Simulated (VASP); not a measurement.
# Si4O7 (a cell with a defect) in VASP: further runs

The runs below take Si4O7 (a cell with a defect) through single point, with PBEsol.

All numbers are computed with VASP 6.6.1; they aren't measurements. Logs are shortened: lines on timing, memory, paths and dates and some standing lists are left out, and cuts for length are marked.

## 1. The cell of the first run

The cell holds a defect, 11 atoms: a = 5.028 Å, b = 5.028 Å, c = 7.009 Å, α = 90.00°, β = 90.00°, γ = 90.00°.

## 2. Single point, PBEsol

Contents of INCAR:

```
  PREC = Accurate
  ENCUT = 520
  EDIFF = 1E-6
  ISMEAR = 0
  SIGMA = 0.05
  LREAL = False
  LASPH = True
  NELM = 120
  ALGO = Normal
  ISIF = 2
  LWAVE = False
  LCHARG = False
  GGA = PS
  NBANDS = 40
  GGA_COMPAT = False
```

Contents of KPOINTS:

```
regular mesh
0
Gamma
  4 4 4
```

Contents of POSCAR:

```
Si4O7
1.0
    5.0280710683      0.0000000000      0.0000000000
    0.0000000000      5.0280710683      0.0000000000
    0.0000000000      0.0000000000      7.0088699743
Si O
4 7
Direct
    0.2980688188      0.2980688188      0.0000000000
    0.2019311812      0.7980688188      0.2500000000
    0.7019311812      0.7019311812      0.5000000000
    0.7980688188      0.2019311812      0.7500000000
    0.3980464015      0.7395636083      0.4283767439
    0.7604363917      0.8980464015      0.6783767439
    0.6019535985      0.2604363917      0.9283767439
    0.7395636083      0.3980464015      0.5716232561
    0.8980464015      0.7604363917      0.3216232561
    0.2663892460      0.5890742537      0.0411774863
    0.1019535985      0.2395636083      0.8216232561
```

Potentials or basis: VASP PAW PBE potentials, release 64 (Si, O).

Started as:

```sh
> cat potpaw_PBE.64/Si/POTCAR potpaw_PBE.64/O/POTCAR > POTCAR
> mpirun -np 1 vasp_std > vasp.out
```

OUTCAR:

```text
PREC = Accurate
   ENCUT = 520
   EDIFF = 1E-6
   ISMEAR = 0
   LREAL = False
   LASPH = True
   NELM = 120
   ISIF = 2
   GGA = PS

 ion  position               nearest neighbor table
   1  0.298  0.298  0.000-  10 1.50  11 1.62   7 1.62   4 3.10   2 3.10   2 3.10   4 3.10
   2  0.202  0.798  0.250-   5 1.62   9 1.62  10 1.83   3 3.10   1 3.10   1 3.10   3 3.10
   3  0.702  0.702  0.500-   6 1.62   9 1.62   8 1.62   5 1.62   2 3.10   4 3.10   4 3.10   2 3.10

   4  0.798  0.202  0.750-   7 1.62   8 1.62   6 1.62  11 1.62   1 3.10   3 3.10   3 3.10   1 3.10

   5  0.398  0.740  0.428-   2 1.62   3 1.62
   6  0.760  0.898  0.678-   3 1.62   4 1.62
   7  0.602  0.260  0.928-   4 1.62   1 1.62
   8  0.740  0.398  0.572-   4 1.62   3 1.62
   9  0.898  0.760  0.322-   3 1.62   2 1.62
  10  0.266  0.589  0.041-   1 1.50   2 1.83
  11  0.102  0.240  0.822-   1 1.62   4 1.62

  LATTYP: Found a simple tetragonal cell.
 ALAT       =     5.0280710683
 C/A-ratio  =     1.3939480725

  Lattice vectors:

 A1 = (   5.0280710683,   0.0000000000,   0.0000000000)
 A2 = (   0.0000000000,   5.0280710683,   0.0000000000)
 A3 = (   0.0000000000,   0.0000000000,   7.0088699743)

Analysis of symmetry for initial positions (statically):
=====================================================================
 Subroutine PRICEL returns:
 Original cell was already a primitive cell.

 Routine SETGRP: Setting up the symmetry group for a
 simple tetragonal supercell.

 Subroutine GETGRP returns: Found  1 space group operations
 (whereof  1 operations were pure point group operations)
 out of a pool of 16 trial point group operations.

The static configuration has the point symmetry C_1 .

Analysis of symmetry for dynamics (positions and initial velocities):
=====================================================================
 Subroutine PRICEL returns:
 Original cell was already a primitive cell.

 Routine SETGRP: Setting up the symmetry group for a
 simple tetragonal supercell.

 Subroutine GETGRP returns: Found  1 space group operations
 (whereof  1 operations were pure point group operations)
 out of a pool of 16 trial point group operations.

The dynamic configuration has the point symmetry C_1 .

 Subroutine INISYM returns: Found  1 space group operations
 (whereof  1 operations are pure point group operations),
 and found     1 'primitive' translations

----------------------------------------------------------------------------------------

                                     Primitive cell

  volume of cell :     177.1947

  direct lattice vectors                    reciprocal lattice vectors
     5.028071068  0.000000000  0.000000000     0.198883426  0.000000000  0.000000000
     0.000000000  5.028071068  0.000000000     0.000000000  0.198883426  0.000000000
     0.000000000  0.000000000  7.008869974     0.000000000  0.000000000  0.142676352

  length of vectors
     5.028071068  5.028071068  7.008869974     0.198883426  0.198883426  0.142676352

  position of ions in fractional coordinates (direct lattice)
     0.298068819  0.298068819  0.000000000
     0.201931181  0.798068819  0.250000000
     0.701931181  0.701931181  0.500000000
     0.798068819  0.201931181  0.750000000
     0.398046401  0.739563608  0.428376744
     0.760436392  0.898046401  0.678376744
     0.601953599  0.260436392  0.928376744
     0.739563608  0.398046401  0.571623256
     0.898046401  0.760436392  0.321623256
     0.266389246  0.589074254  0.041177486
     0.101953599  0.239563608  0.821623256

  ion indices of the primitive-cell ions
   primitive index   ion index
                 1           1
                 2           2
                 3           3
                 4           4
                 5           5
                 6           6
                 7           7
                 8           8
                 9           9
                10          10
                11          11

----------------------------------------------------------------------------------------

 KPOINTS: regular mesh

Automatic generation of k-mesh.
 Grid dimensions read from file:
 generate k-points for:    4    4    4

 Generating k-lattice:

  Cartesian coordinates                     Fractional coordinates (reciprocal lattice)
     0.049720856  0.000000000  0.000000000     0.250000000  0.000000000  0.000000000
     0.000000000  0.049720856  0.000000000     0.000000000  0.250000000  0.000000000
     0.000000000  0.000000000  0.035669088     0.000000000  0.000000000  0.250000000

  Length of vectors
     0.049720856  0.049720856  0.035669088

  Shift w.r.t. Gamma in fractional coordinates (k-lattice)
     0.000000000  0.000000000  0.000000000

 Subroutine IBZKPT returns following result:
 ===========================================

 Found     36 irreducible k-points:

 Following reciprocal coordinates:
            Coordinates               Weight
  0.000000  0.000000  0.000000      1.000000
  0.250000  0.000000  0.000000      2.000000
  0.000000  0.250000  0.000000      2.000000
  0.500000  0.000000  0.000000      1.000000
  0.000000  0.500000  0.000000      1.000000
  0.250000  0.250000  0.000000      2.000000
[... 16 lines left out ...]
 -0.250000  0.500000  0.250000      2.000000
  0.500000 -0.250000  0.250000      2.000000
 [... further k-points ...]
   k-points           NKPTS =     36   k-points in BZ     NKDIM =     36   number of bands    NBANDS=     40
   number of dos      NEDOS =    301   number of ions     NIONS =     11
   total plane-waves  NPLWV =  86400
   dimension x,y,z NGX =    40 NGY =   40 NGZ =   54
   dimension x,y,z NGXF=    80 NGYF=   80 NGZF=  108
   ions per type =               4   7
   NGX,Y,Z   is equivalent  to a cutoff of  13.23, 13.23, 12.81 a.u.
   NGXF,Y,Z  is equivalent  to a cutoff of  26.45, 26.45, 25.62 a.u.
 SYSTEM =  unknown system
   PREC   = accura    normal or accurate (medium, high low for compatibility)
   ISTART =      0    job   : 0-new  1-cont  2-samecut
   ICHARG =      2    charge: 1-file 2-atom 10-const
   ISPIN  =      1    spin polarized calculation?
   LNONCOLLINEAR =      F non collinear calculations
   LSORBIT =      F    spin-orbit coupling
   LASPH  =      T    aspherical Exc in radial PAW
   ENCUT  =  520.0 eV  38.22 Ry    6.18 a.u.   9.35  9.35 13.03*2*pi/ulx,y,z
   NELM   =    120;   NELMIN=  2; NELMDL= -5     # of ELM steps
   EDIFF  = 0.1E-05   stopping-criterion for ELM
   LREAL  =      F    real-space projection
   EDIFFG = 0.1E-04   stopping-criterion for IOM
   NSW    =      0    number of steps for IOM
   IBRION =     -1    ionic relax: 0-MD 1-quasi-New 2-CG
   NFREE  =      0    steps in history (QN), initial steepest desc. (CG)
   ISIF   =      2    stress and relaxation
   ISYM   =      2    0-nonsym 1-usesym 2-fastsym
   POTIM  = 0.5000    time-step for ionic-motion
   TEBEG  =    0.0;   TEEND  =   0.0 temperature during run
   PSTRESS=    0.0 pullay stress
   NELECT =      58.0000    total number of electrons
   NUPDOWN=      -1.0000    fix difference up-down
   EMIN   =  10.00;   EMAX   =-10.00  energy-range for DOS
   EFERMI =   0.00;   METHOD = LEGACY
   ISMEAR =     0;   SIGMA  =   0.05  broadening in eV -4-tet -1-fermi 0-gaus
   EFERMI_NEDOS =   21; number of points for ismear=-14 and -15
   IALGO  =     38    algorithm
   IMIX   =      4    mixing-type and parameters
     AMIX     =   0.40;   BMIX     =  1.00
     AMIX_MAG =   1.60;   BMIX_MAG =  1.00
  volume/ion in A,a.u.               =      16.11       108.71
  Fermi-wavevector in a.u.,A,eV,Ry     =   1.128238  2.132060 17.319128  1.272920
  Thomas-Fermi vector in A             =   2.264927
   LORBIT       =      0    0 simple, 1 ext, 2 COOP (PROOUT), +10 PAW based schemes
   GGA     = PS    functional components
   LHFCALC =     F    Hartree Fock is set to
   AEXX    =    0.0000 exact exchange contribution
   IVDW    =     0    specifies the selected vdW correction
   LEPSILON=     F    determine dielectric tensor
   LRPA    =     F    only Hartree local field effects (RPA)
 non-spin polarized calculation
 Gauss-broadening in eV      SIGMA  =   0.05
  energy-cutoff  :      520.00
  volume of cell :      177.19
 maximum number of plane-waves:      4815
 NGX is ok and might be reduce to    40

 number of electron      58.0000001 magnetization

 Free energy of the ion-electron system (eV)
  ---------------------------------------------------
  ext. energy  EPLUGINS =         0.00000000
  ---------------------------------------------------
  free energy    TOTEN  =       -86.34298355 eV

  energy without entropy =      -86.34298355  energy(sigma->0) =      -86.34298355

 E-fermi :   1.7103     XC(G=0):  -8.2230

 val. band max:        1.4533519791   @ k =   0.5000   0.5000   0.5000
 cond. band min:       4.4487066960   @ k =   0.0000   0.5000   0.0000
 fundamental gap:      2.9953547169
 Fermi energy:         1.7103160873

 k-point     1 :       0.0000    0.0000    0.0000
  band No.  band energies     occupation
      1     -19.6978      2.00000
      2     -18.9536      2.00000
      3     -18.4968      2.00000
      4     -18.0337      2.00000
      5     -17.7167      2.00000
      6     -17.5570      2.00000
[... 32 lines left out ...]
     39      10.0908      0.00000
     40      10.2638      0.00000

 k-point     2 :       0.2500    0.0000    0.0000
  band No.  band energies     occupation
      1     -19.5837      2.00000
      2     -18.8184      2.00000
      3     -18.6397      2.00000
      4     -18.1417      2.00000
      5     -17.7189      2.00000
      6     -17.6225      2.00000
[... 32 lines left out ...]
     39       9.9928      0.00000
     40      10.1240      0.00000

 k-point     3 :       0.0000    0.2500    0.0000
  band No.  band energies     occupation
      1     -19.6073      2.00000
      2     -19.0238      2.00000
      3     -18.4199      2.00000
      4     -18.0330      2.00000
      5     -17.8639      2.00000
      6     -17.5577      2.00000
[... 32 lines left out ...]
     39       9.6951      0.00000
     40      10.2446      0.00000

 k-point     4 :       0.5000    0.0000    0.0000
  band No.  band energies     occupation
      1     -19.4158      2.00000
      2     -18.8467      2.00000
      3     -18.4953      2.00000
      4     -18.4442      2.00000
      5     -17.7292      2.00000
      6     -17.6784      2.00000
[... 32 lines left out ...]
     39       9.8782      0.00000
     40      10.1791      0.00000
[... 772 lines left out ...]
     39       9.6697      0.00000
     40      10.1200      0.00000

 k-point    23 :      -0.2500    0.5000    0.2500
  band No.  band energies     occupation
      1     -19.3385      2.00000
      2     -19.0102      2.00000
      3     -18.4672      2.00000
      4     -18.2756      2.00000
      5     -17.9372      2.00000
      6     -17.5804      2.00000
[... 32 lines left out ...]
     39       9.9184      0.00000
     40      10.2301      0.00000

 k-point    24 :       0.5000   -0.2500    0.2500
  band No.  band energies     occupation
      1     -19.2897      2.00000
      2     -18.8346      2.00000
      3     -18.5613      2.00000
      4     -18.4902      2.00000
      5     -17.8422      2.00000
      6     -17.6282      2.00000
[... 32 lines left out ...]
     39       9.8556      0.00000
     40      10.0013      0.00000

 [... further k-points ...]
[... 5 lines left out ...]
  --------------------------------------------------------------------------------------
  -------------------------------------------------------------------------------------
  Total        2.1406037      3.2461623     -4.0101061     -1.4771904      3.6234240      1.4019469
  in kB       19.3551276     29.3514797    -36.2589840    -13.3566100     32.7626424     12.6762657
  external PRESSURE =       4.1492078 kB  Pullay stress =       0.0000000 kB

 VOLUME and BASIS-vectors are now :
 -----------------------------------------------------------------------------
  energy-cutoff  :      520.00
  volume of cell :      177.19
      direct lattice vectors                 reciprocal lattice vectors
     5.028071068  0.000000000  0.000000000     0.198883426  0.000000000  0.000000000
     0.000000000  5.028071068  0.000000000     0.000000000  0.198883426  0.000000000
     0.000000000  0.000000000  7.008869974     0.000000000  0.000000000  0.142676352

 POSITION                                       TOTAL-FORCE (eV/Angst)
 -----------------------------------------------------------------------------------
      1.49871      1.49871      0.00000         0.232961     -6.378156     -0.231951
      1.01532      4.01275      1.75222         0.840219      1.380580     -3.666435
      3.52936      3.52936      3.50443         0.175559     -0.124828      0.644883
      4.01275      1.01532      5.25665         0.201150     -0.069681      0.468111
      2.00141      3.71858      3.00244        -0.187454     -0.264187     -0.154146
      3.82353      4.51544      4.75465        -0.090238     -0.183738     -0.318492
      3.02667      1.30949      6.50687         0.562045     -0.410943     -0.173183
      3.71858      2.00141      4.00643        -0.052479      0.108785     -0.259896
      4.51544      3.82353      2.25422         0.101379     -0.207766     -0.286907
      1.33942      2.96191      0.28861        -1.337466      6.683570      4.638420
      0.51263      1.20454      5.75865        -0.445676     -0.533635     -0.660403
 -----------------------------------------------------------------------------------
    total drift:                               -0.000437      0.000264     -0.000022

  FREE ENERGIE OF THE ION-ELECTRON SYSTEM (eV)
  ---------------------------------------------------
  free  energy   TOTEN  =       -86.3429835529 eV

  energy  without entropy=      -86.3429835529  energy(sigma->0) =      -86.34298355
```

It took 6.9 min on 1 thread of Oxide Virtual Turin-like, shared host; peak memory 0.34 GiB.

Results:

```
Free energy            : -86.3430 eV
Pressure               : 0.4 GPa
Largest force          : 8.245 eV/Å
Band gap on the k mesh : 3.00 eV
```

Forces on the atoms (eV/Å):
```
Si   0.233 -6.378 -0.232
Si   0.840  1.381 -3.666
Si   0.176 -0.125  0.645
Si   0.201 -0.070  0.468
O   -0.187 -0.264 -0.154
O   -0.090 -0.184 -0.318
O    0.562 -0.411 -0.173
O   -0.052  0.109 -0.260
O    0.101 -0.208 -0.287
O   -1.337  6.684  4.638
O   -0.446 -0.534 -0.660
```

Caveat: the cell differs from its parent crystal (atoms taken out, atom 10 moved 0.000 of the way to it and -0.225 Å across, host rigid); the PAW data sets were made with another functional, which shifts forces and pressure a little.

[end of part 1 of 2]
